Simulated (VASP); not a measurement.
# Ir: single point with PBE

The system is Ir.

```
Ir
1.0
     0.00000    1.93790    1.93790
     1.93790    0.00000    1.93790
     1.93790    1.93790    0.00000
Ir
1
Direct
  0.00000 0.00000 0.00000
```

| Property | Result |
| --- | --- |
| Program | VASP 6.6.1 |
| Task | single point |
| Functional | PBE |
| Potentials or basis | VASP PAW PBE potentials, release 64 (Ir) |
| Cutoff | 500 eV |
| k mesh | 8 × 8 × 8 |
| Occupations | gaussian, width 0.1 eV |
| Spin | no spin polarisation |

| Property | Result |
| --- | --- |
| Pressure | 0.4 GPa |
| Band gap on the k mesh | zero (an odd number of electrons rules out a gap without spin polarisation) |

Levels at points of the mesh, in eV from the Fermi level:
```
           k point  band 2  band 3  band 4  band 5  band 6  band 7
(0.00, 0.00, 0.00)   -3.77   -3.77   -3.77   -1.19   -1.19   14.31
(0.50, 0.00, 0.00)   -3.86   -3.86   -0.73    0.80    0.80    6.93
(0.50, 0.50, 0.00)   -7.09    0.78    1.35    1.35    1.65   10.08
```

It took 6 s on 1 thread of Intel(R) Xeon(R) Processor (Emerald Rapids), with other jobs on the host, peak memory 0.12 GiB.

Caveat: spin-orbit coupling is left out, which moves the levels of the heavy elements.
